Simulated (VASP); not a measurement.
# AgH12O6F in VASP: further runs

AgH12O6F is run at these levels: PBE+D3(BJ); tasks: single point.

All numbers are computed with VASP 6.6.1; they aren't measurements. Logs are shortened: lines on timing, memory, paths and dates and some standing lists are left out, and cuts for length are marked.

### Step 1. The cell of the first run

The cell holds a disordered packing, 20 atoms: a = 6.269 Å, b = 6.269 Å, c = 6.269 Å, α = 90.00°, β = 90.00°, γ = 90.00°.

### Step 2. Single point, PBE+D3(BJ)

INCAR

```
  PREC = Accurate
  ENCUT = 520
  EDIFF = 1E-6
  ISMEAR = -1
  SIGMA = 0.02
  LREAL = F
  LASPH = T
  NELM = 120
  ALGO = Normal
  ISIF = 2
  LWAVE = F
  LCHARG = F
  GGA = PE
  IVDW = 12
  NBANDS = 49
  GGA_COMPAT = F
```

KPOINTS

```
regular mesh
0
Gamma
  1 1 1
```

POSCAR

```
AgH12O6F
1.0
    6.2692210000      0.0000000000      0.0000000000
    0.0000000000      6.2692210000      0.0000000000
    0.0000000000      0.0000000000      6.2692210000
O H Ag F
6 12 1 1
Direct
    0.5487603643      0.2217181369      0.1553303034
    0.3396275231      0.3141060109      0.5819223792
    0.3549723323      0.9118357767      0.4002411145
    0.9288394842      1.0060261075      0.5099836168
    0.1718873844      0.9983856048      0.8810504527
    0.5937898823      0.6461089823      0.7469827591
    0.6867360395      0.2982826734      0.1251351643
    0.4368006807      0.2986335942      0.0711571661
    0.3341084961      0.1835475253      0.5159811721
    0.4557185015      0.3822484484      0.4970474003
    0.2066923466      0.8487338379      0.3813232936
    0.4085675078      0.9858641129      0.2720752706
    0.7964944927      0.9370861228      0.5711235894
    0.8843522983      1.0932139735      0.3867147130
    0.0313595581      0.9238308874      0.9155044941
    0.1568775451      1.0470040855      0.7403312150
    0.6328856488      0.6352623396      0.9005425076
    0.4711909183      0.7409214000      0.7491839895
    0.1138099933      0.4170055578      0.8241055787
    0.8903658046      0.4410436321      0.0672810864
```

Potentials or basis: VASP PAW PBE potentials, release 64 (O, H, Ag, F).

On the command line:

```console
$ cat potpaw_PBE.64/O/POTCAR potpaw_PBE.64/H/POTCAR potpaw_PBE.64/Ag/POTCAR potpaw_PBE.64/F/POTCAR > POTCAR
$ mpirun -np 1 vasp_gam > vasp.out
```

OUTCAR:

```text
PREC = Accurate
   ENCUT = 520
   EDIFF = 1E-6
   ISMEAR = -1
   LREAL = F
   LASPH = T
   NELM = 120
   ISIF = 2
   GGA = PE
   IVDW = 12
 IVDW          = 12

 ion  position               nearest neighbor table
   1  0.549  0.222  0.155-   8 1.00   7 1.01
   2  0.340  0.314  0.582-   9 0.92  10 1.00  19 2.17
   3  0.355  0.912  0.400-  12 0.99  11 1.02
   4  0.929  0.006  0.510-  14 0.99  13 1.01
   5  0.172  0.998  0.881-  16 0.94  15 1.02  19 2.67
   6  0.594  0.646  0.747-  18 0.97  17 1.00
   7  0.687  0.298  0.125-   1 1.01
   8  0.437  0.299  0.071-   1 1.00
   9  0.334  0.184  0.516-   2 0.92
  10  0.456  0.382  0.497-   2 1.00
  11  0.207  0.849  0.381-   3 1.02
  12  0.409  0.986  0.272-   3 0.99
  13  0.796  0.937  0.571-   4 1.01
  14  0.884  0.093  0.387-   4 0.99
  15  0.031  0.924  0.916-   5 1.02
  16  0.157  0.047  0.740-   5 0.94
  17  0.633  0.635  0.901-   6 1.00
  18  0.471  0.741  0.749-   6 0.97
  19  0.114  0.417  0.824-  20 2.08   2 2.17   5 2.67
  20  0.890  0.441  0.067-  19 2.08

  LATTYP: Found a simple cubic cell.
 ALAT       =     6.2692210000

  Lattice vectors:

 A1 = (   6.2692210000,   0.0000000000,   0.0000000000)
 A2 = (   0.0000000000,   6.2692210000,   0.0000000000)
 A3 = (   0.0000000000,   0.0000000000,   6.2692210000)

Analysis of symmetry for initial positions (statically):
=====================================================================
 Subroutine PRICEL returns:
 Original cell was already a primitive cell.

 Routine SETGRP: Setting up the symmetry group for a
 simple cubic supercell.

 Subroutine GETGRP returns: Found  1 space group operations
 (whereof  1 operations were pure point group operations)
 out of a pool of 48 trial point group operations.

The static configuration has the point symmetry C_1 .

Analysis of symmetry for dynamics (positions and initial velocities):
=====================================================================
 Subroutine PRICEL returns:
 Original cell was already a primitive cell.

 Routine SETGRP: Setting up the symmetry group for a
 simple cubic supercell.

 Subroutine GETGRP returns: Found  1 space group operations
 (whereof  1 operations were pure point group operations)
 out of a pool of 48 trial point group operations.

The dynamic configuration has the point symmetry C_1 .

 Subroutine INISYM returns: Found  1 space group operations
 (whereof  1 operations are pure point group operations),
 and found     1 'primitive' translations

----------------------------------------------------------------------------------------

                                     Primitive cell

  volume of cell :     246.4000

  direct lattice vectors                    reciprocal lattice vectors
     6.269221000  0.000000000  0.000000000     0.159509451  0.000000000  0.000000000
     0.000000000  6.269221000  0.000000000     0.000000000  0.159509451  0.000000000
     0.000000000  0.000000000  6.269221000     0.000000000  0.000000000  0.159509451

  length of vectors
     6.269221000  6.269221000  6.269221000     0.159509451  0.159509451  0.159509451

  position of ions in fractional coordinates (direct lattice)
     0.548760364  0.221718137  0.155330303
     0.339627523  0.314106011  0.581922379
     0.354972332  0.911835777  0.400241114
     0.928839484  0.006026107  0.509983617
     0.171887384  0.998385605  0.881050453
     0.593789882  0.646108982  0.746982759
     0.686736039  0.298282673  0.125135164
     0.436800681  0.298633594  0.071157166
     0.334108496  0.183547525  0.515981172
     0.455718502  0.382248448  0.497047400
     0.206692347  0.848733838  0.381323294
     0.408567508  0.985864113  0.272075271
     0.796494493  0.937086123  0.571123589
     0.884352298  0.093213973  0.386714713
     0.031359558  0.923830887  0.915504494
     0.156877545  0.047004085  0.740331215
     0.632885649  0.635262340  0.900542508
     0.471190918  0.740921400  0.749183989
     0.113809993  0.417005558  0.824105579
     0.890365805  0.441043632  0.067281086

  ion indices of the primitive-cell ions
   primitive index   ion index
                 1           1
                 2           2
                 3           3
                 4           4
                 5           5
                 6           6
                 7           7
                 8           8
                 9           9
                10          10
                11          11
                12          12
                13          13
                14          14
                15          15
                16          16
                17          17
                18          18
                19          19
                20          20

----------------------------------------------------------------------------------------

 KPOINTS: regular mesh

Automatic generation of k-mesh.
 Grid dimensions read from file:
 generate k-points for:    1    1    1

 Generating k-lattice:

  Cartesian coordinates                     Fractional coordinates (reciprocal lattice)
     0.159509451  0.000000000  0.000000000     1.000000000  0.000000000  0.000000000
     0.000000000  0.159509451  0.000000000     0.000000000  1.000000000  0.000000000
     0.000000000  0.000000000  0.159509451     0.000000000  0.000000000  1.000000000

  Length of vectors
     0.159509451  0.159509451  0.159509451

  Shift w.r.t. Gamma in fractional coordinates (k-lattice)
     0.000000000  0.000000000  0.000000000

 Subroutine IBZKPT returns following result:
 ===========================================

 Found      1 irreducible k-points:

 Following reciprocal coordinates:
            Coordinates               Weight
  0.000000  0.000000  0.000000      1.000000
   k-points           NKPTS =      1   k-points in BZ     NKDIM =      1   number of bands    NBANDS=     49
   number of dos      NEDOS =    301   number of ions     NIONS =     20
   total plane-waves  NPLWV = 110592
   dimension x,y,z NGX =    48 NGY =   48 NGZ =   48
   dimension x,y,z NGXF=    96 NGYF=   96 NGZF=   96
   ions per type =               6  12   1   1
   NGX,Y,Z   is equivalent  to a cutoff of  12.73, 12.73, 12.73 a.u.
   NGXF,Y,Z  is equivalent  to a cutoff of  25.46, 25.46, 25.46 a.u.
 SYSTEM =  unknown system
   PREC   = accura    normal or accurate (medium, high low for compatibility)
   ISTART =      0    job   : 0-new  1-cont  2-samecut
   ICHARG =      2    charge: 1-file 2-atom 10-const
   ISPIN  =      1    spin polarized calculation?
   LNONCOLLINEAR =      F non collinear calculations
   LSORBIT =      F    spin-orbit coupling
   LASPH  =      T    aspherical Exc in radial PAW
   ENCUT  =  520.0 eV  38.22 Ry    6.18 a.u.  11.66 11.66 11.66*2*pi/ulx,y,z
   NELM   =    120;   NELMIN=  2; NELMDL= -5     # of ELM steps
   EDIFF  = 0.1E-05   stopping-criterion for ELM
   LREAL  =      F    real-space projection
   EDIFFG = 0.1E-04   stopping-criterion for IOM
   NSW    =      0    number of steps for IOM
   IBRION =     -1    ionic relax: 0-MD 1-quasi-New 2-CG
   NFREE  =      0    steps in history (QN), initial steepest desc. (CG)
   ISIF   =      2    stress and relaxation
   ISYM   =      2    0-nonsym 1-usesym 2-fastsym
   POTIM  = 0.5000    time-step for ionic-motion
   TEBEG  =    0.0;   TEEND  =   0.0 temperature during run
   PSTRESS=    0.0 pullay stress
   NELECT =      66.0000    total number of electrons
   NUPDOWN=      -1.0000    fix difference up-down
   EMIN   =  10.00;   EMAX   =-10.00  energy-range for DOS
   EFERMI =   0.00;   METHOD = LEGACY
   ISMEAR =    -1;   SIGMA  =   0.02  broadening in eV -4-tet -1-fermi 0-gaus
   EFERMI_NEDOS =   21; number of points for ismear=-14 and -15
   IALGO  =     38    algorithm
   IMIX   =      4    mixing-type and parameters
     AMIX     =   0.40;   BMIX     =  1.00
     AMIX_MAG =   1.60;   BMIX_MAG =  1.00
  volume/ion in A,a.u.               =      12.32        83.14
  Fermi-wavevector in a.u.,A,eV,Ry     =   1.055300  1.994228 15.152235  1.113658
  Thomas-Fermi vector in A             =   2.190493
   LORBIT       =      0    0 simple, 1 ext, 2 COOP (PROOUT), +10 PAW based schemes
   GGA     = PE    functional components
   LHFCALC =     F    Hartree Fock is set to
   AEXX    =    0.0000 exact exchange contribution
   IVDW    =    12    specifies the selected vdW correction
   LEPSILON=     F    determine dielectric tensor
   LRPA    =     F    only Hartree local field effects (RPA)
 non-spin polarized calculation
  energy-cutoff  :      520.00
  volume of cell :      246.40
 maximum number of plane-waves:      3310
 NGX is ok and might be reduce to    48

 number of electron      66.0000014 magnetization

 Free energy of the ion-electron system (eV)
  ---------------------------------------------------
  ext. energy  EPLUGINS =         0.00000000
  ---------------------------------------------------
  free energy    TOTEN  =       -92.73913547 eV

  energy without entropy =      -92.73913547  energy(sigma->0) =      -92.73913547

 E-fermi :  -2.3522     XC(G=0):  -6.7554

 val. band max:       -2.9055397386   @ k =   0.0000   0.0000   0.0000
 cond. band min:       0.2038492048   @ k =   0.0000   0.0000   0.0000
 fundamental gap:      3.1093889433
 Fermi energy:        -2.3521571041

 k-point     1 :       0.0000    0.0000    0.0000
  band No.  band energies     occupation
      1     -23.2049      2.00000
      2     -22.8474      2.00000
      3     -22.2290      2.00000
      4     -21.9138      2.00000
      5     -21.7449      2.00000
      6     -21.4810      2.00000
      7     -21.2304      2.00000
      8     -10.4980      2.00000
      9     -10.0250      2.00000
     10      -9.9477      2.00000
     11      -9.6325      2.00000
     12      -9.4161      2.00000
     13      -9.3724      2.00000
     14      -8.3449      2.00000
     15      -6.7884      2.00000
     16      -6.4736      2.00000
     17      -6.1212      2.00000
     18      -5.9242      2.00000
     19      -5.5949      2.00000
     20      -5.3168      2.00000
     21      -5.2416      2.00000
     22      -4.9358      2.00000
     23      -4.7129      2.00000
     24      -4.5191      2.00000
     25      -4.4167      2.00000
     26      -4.1932      2.00000
     27      -4.0062      2.00000
     28      -3.9167      2.00000
     29      -3.8037      2.00000
     30      -3.7157      2.00000
     31      -3.4733      2.00000
     32      -3.3246      2.00000
     33      -2.9055      2.00000
     34       0.2038      0.00000
     35       3.1375      0.00000
     36       3.4669      0.00000
     37       4.1826      0.00000
     38       4.4273      0.00000
     39       4.8498      0.00000
     40       5.3440      0.00000
     41       5.7094      0.00000
     42       6.2878      0.00000
     43       6.3045      0.00000
     44       6.8156      0.00000
     45       7.1419      0.00000
 [bands above 45 left out]

------------------------ aborting loop because EDIFF is reached ----------------------------------------

 Edisp (eV)   -0.81900

 E8    (eV) :    -0.2056

  FORCE on cell =-STRESS in cart. coord.  units (eV):
  Direction    XX          YY          ZZ          XY          YZ          ZX
  --------------------------------------------------------------------------------------
  -------------------------------------------------------------------------------------
  Total      -6.08196     0.51381    -0.55705    -1.77841     2.09875     2.31723
  in kB     -39.54700     3.34094    -3.62213   -11.56382    13.64681    15.06743
  external pressure =      -13.28 kB  Pullay stress =        0.00 kB

 VOLUME and BASIS-vectors are now :
 -----------------------------------------------------------------------------
  energy-cutoff  :      520.00
  volume of cell :      246.40
      direct lattice vectors                 reciprocal lattice vectors
     6.269221000  0.000000000  0.000000000     0.159509451  0.000000000  0.000000000
     0.000000000  6.269221000  0.000000000     0.000000000  0.159509451  0.000000000
     0.000000000  0.000000000  6.269221000     0.000000000  0.000000000  0.159509451

 POSITION                                       TOTAL-FORCE (eV/Angst)
 -----------------------------------------------------------------------------------
      3.44030      1.39000      0.97380        -0.614441      0.579186     -0.309485
      2.12920      1.96920      3.64820         1.094216      3.750947      0.729353
      2.22540      5.71650      2.50920        -1.160925     -0.757967      0.092606
      5.82310      0.03778      3.19720        -1.290655     -0.262933      0.086356
      1.07760      6.25910      5.52350        -1.133861     -1.743367      2.747206
      3.72260      4.05060      4.68300         0.418999      0.219004      1.060402
      4.30530      1.87000      0.78450        -0.164181      0.069713     -0.252467
      2.73840      1.87220      0.44610         0.938146     -0.679844      0.501188
      2.09460      1.15070      3.23480        -0.593713     -3.889885     -1.559264
      2.85700      2.39640      3.11610        -0.739263      0.220297      0.935867
      1.29580      5.32090      2.39060         1.688463      1.069605     -0.161844
      2.56140      6.18060      1.70570        -0.324890     -0.250259     -0.106167
      4.99340      5.87480      3.58050         1.045543      0.562529     -0.759214
      5.54420      0.58438      2.42440        -0.072088     -0.355644      0.589017
      0.19660      5.79170      5.73950         1.629693      0.890904     -0.532963
      0.98350      0.29468      4.64130        -0.582600      0.136529     -2.042776
      3.96770      3.98260      5.64570         0.118845     -0.188028     -0.836134
      2.95400      4.64500      4.69680        -0.274537      0.318726     -0.193875
      0.71350      2.61430      5.16650         0.094675      0.068931      0.017220
      5.58190      2.76500      0.42180        -0.077424      0.241554     -0.005025
 -----------------------------------------------------------------------------------
    total drift:                               -0.000377      0.000807      0.001200

  FREE ENERGIE OF THE ION-ELECTRON SYSTEM (eV)
  ---------------------------------------------------
  free  energy   TOTEN  =       -93.5581393703 eV

  energy  without entropy=      -93.5581393703  energy(sigma->0) =      -93.55813937
```

It took 29 s on 1 thread of Intel Xeon (Emerald Rapids), shared host; peak memory 0.31 GiB.

What came out:

* Free energy: -93.5581 eV
* Pressure: -1.3 GPa
* Largest force: 4.233 eV/Å
* Dispersion energy per atom: -0.041 eV

Forces on the atoms (eV/Å):
```
O   -0.614  0.579 -0.309
O    1.094  3.751  0.729
O   -1.161 -0.758  0.093
O   -1.291 -0.263  0.086
O   -1.134 -1.743  2.747
O    0.419  0.219  1.060
H   -0.164  0.070 -0.252
H    0.938 -0.680  0.501
H   -0.594 -3.890 -1.559
H   -0.739  0.220  0.936
H    1.688  1.070 -0.162
H   -0.325 -0.250 -0.106
H    1.046  0.563 -0.759
H   -0.072 -0.356  0.589
H    1.630  0.891 -0.533
H   -0.583  0.137 -2.043
H    0.119 -0.188 -0.836
H   -0.275  0.319 -0.194
Ag   0.095  0.069  0.017
F   -0.077  0.242 -0.005
```

Levels at points of the mesh, in eV from the Fermi level:
```tsv
k point	band 29	band 30	band 31	band 32	band 33	band 34	band 35	band 36	band 37	band 38
(0.00, 0.00, 0.00)	-1.45	-1.36	-1.12	-0.97	-0.55	2.56	5.49	5.82	6.53	6.78
```

Caveat: the k points lie up to 1.00 Å⁻¹ apart, too coarse for converged energies, forces and pressures.

[end of part 1 of 2]
